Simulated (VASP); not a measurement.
Runs of VASP 6.6.1 on Ir. The structure is that of space group P6/mmm (No. 191), or close to it. The cells are those of the table. This isn't the form of Ir at room conditions, which is fcc.

| task | cell | k mesh | cutoff (eV) | gap on the mesh (eV) | pressure (GPa) | relaxed volume (Å³/atom) |
| --- | --- | --- | --- | --- | --- | --- |
| single point | a = 4.363, b = 4.363, c = 2.724 Å, angles 90.0, 90.0, 120.0°, 3 atoms | 6 × 6 × 6 | 520 | none | 0.4 | - |
| relaxation of cell and atoms | relaxed from a = 4.363, b = 4.363, c = 2.724 Å, angles 90.0, 90.0, 120.0°, 3 atoms | 12 × 12 × 16 | 600 | none | 0.0 | (a) |
| single point | a = 4.546, b = 4.546, c = 2.787 Å, angles 90.0, 90.0, 120.0°, 3 atoms | 6 × 6 × 6 | 520 | none | -25.8 | - |
| single point | a = 4.381, b = 4.381, c = 2.698 Å, angles 90.0, 90.0, 120.0°, 3 atoms | 12 × 12 × 16 | 520 | none | 0.4 | - |
| relaxation of cell and atoms | relaxed from a = 4.546, b = 4.546, c = 2.787 Å, angles 90.0, 90.0, 120.0°, 3 atoms | 6 × 6 × 6 | 600 | none | 0.0 | 14.99 |

Alike in all rows: level PBE; potentials or basis VASP PAW PBE potentials, release 64 (Ir); no spin polarisation; smearing gaussian 0.1 eV.

Question: Fill in the values left out.

Answer: (a) 14.97.

Caveats: some runs use coarse meshes; spin-orbit coupling is left out, which moves the levels of the heavy elements.

A k mesh can miss the band edges, and the runs leave out spin-orbit coupling on Ir.

A gap of «none» marks levels without a gap at the run's occupations.

Wall time of the runs with 3 atoms in the input: PBE single point (3 runs), 10 to 64 s each; PBE cell relaxation (2 runs), 82 s to 3.6 min each. They ran on one MPI rank of Intel Xeon 6975P-C (Granite Rapids). Launch command: `mpirun -np 1 vasp_std > vasp.out`. This isn't a like-for-like benchmark. The hosts were shared with other jobs.
